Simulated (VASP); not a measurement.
ScPtCl4, 6 atoms in the cell. It takes space group P4/mmm (No. 123, tetragonal). Conventional cell: a = 4.474 Å, b = 4.474 Å, c = 6.419 Å, α = 90.00°, β = 90.00°, γ = 90.00°. Within 3.6 Å of Sc (site symmetry 4/mmm) lie 8 Cl at 2.72 Å. Within 3.7 Å of Pt (site symmetry 4/mmm) lie 8 Cl at 2.79 Å. Within 3.6 Å of Cl (site symmetry 2mm) lie 2 Sc at 2.72 Å and 2 Pt at 2.79 Å and 6 Cl at 3.10 to 3.32 Å. 

- Program: VASP 6.6.1
- Task: single point
- Functional: PBE
- Potentials or basis: VASP PAW PBE potentials, release 64 (Sc_sv, Pt, Cl)
- Cutoff: 520 eV
- k mesh: 4 × 4 × 4
- Occupations: gaussian, width 0.1 eV
- Spin: collinear spin
- Starting moments: [0.0, 1.0, 0.0, 0.0, 0.0, 0.0] μB
- Dipole correction: no
- Further INCAR settings: ALGO = Normal; EDIFF = 1e-06; NBANDS = 38

Potentials or basis: VASP PAW PBE potentials, release 64 (Sc_sv, Pt, Cl).

Command:

```bash
$ cat potpaw_PBE.64/Sc_sv/POTCAR potpaw_PBE.64/Pt/POTCAR potpaw_PBE.64/Cl/POTCAR > POTCAR
$ mpirun -np 1 vasp_std > vasp.out
```

Hardware: 1 thread of Intel(R) Xeon(R) 6975P-C (Granite Rapids), with other jobs on the host.

Task: How long does it take, and how much memory?

Result: It took 4.5 min on 1 thread of Intel(R) Xeon(R) 6975P-C (Granite Rapids), with other jobs on the host, peak memory 0.36 GiB. Counts: scf iterations 17, k points 18.
